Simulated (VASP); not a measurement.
A run of VASP 6.6.1:

Contents of INCAR:

```
ALGO = Normal
EDIFF = 1E-6
ENCUT = 520
GGA = PS
ISIF = 2
ISMEAR = 0
LASPH = T
LCHARG = T
LELF = T
LREAL = F
LVHAR = T
LWAVE = F
NBANDS = 35
NELM = 100
PREC = Accurate
SIGMA = 0.02
```

File KPOINTS:

```
k-points
0
Gamma
  6 6 8
```

File POSCAR:

```
ZnF2
1.0
    4.5441703671      0.0000000000      0.0000000000
    0.0000000000      4.6890090688      0.0000000000
    0.0000000000      0.0000000000      3.0991122769
Zn F
2 4
Direct
    0.0000000000      0.0000000000      0.0000000000
    0.5000000000      0.5000000000      0.5000000000
    0.2769616372      0.3281040682      0.0000000000
    0.2230383628      0.8281040682      0.5000000000
    0.7230383628      0.6718959318      0.0000000000
    0.7769616372      0.1718959318      0.5000000000
```

Potentials or basis: VASP PAW PBE potentials, release 64 (Zn, F).

Command:

```console
$ cat potpaw_PBE.64/Zn/POTCAR potpaw_PBE.64/F/POTCAR > POTCAR
$ mpirun -np 1 vasp_std > vasp.out
```

Hardware: 1 thread of Intel(R) Xeon(R) Platinum 8488C (Sapphire Rapids), with other jobs on the host.

Q: Estimate the wall time of this run.

A: Run time: 86 s on 1 thread of Intel(R) Xeon(R) Platinum 8488C (Sapphire Rapids), on a shared host, peak memory 0.26 GiB. Counts: scf iterations 14, k points 80.
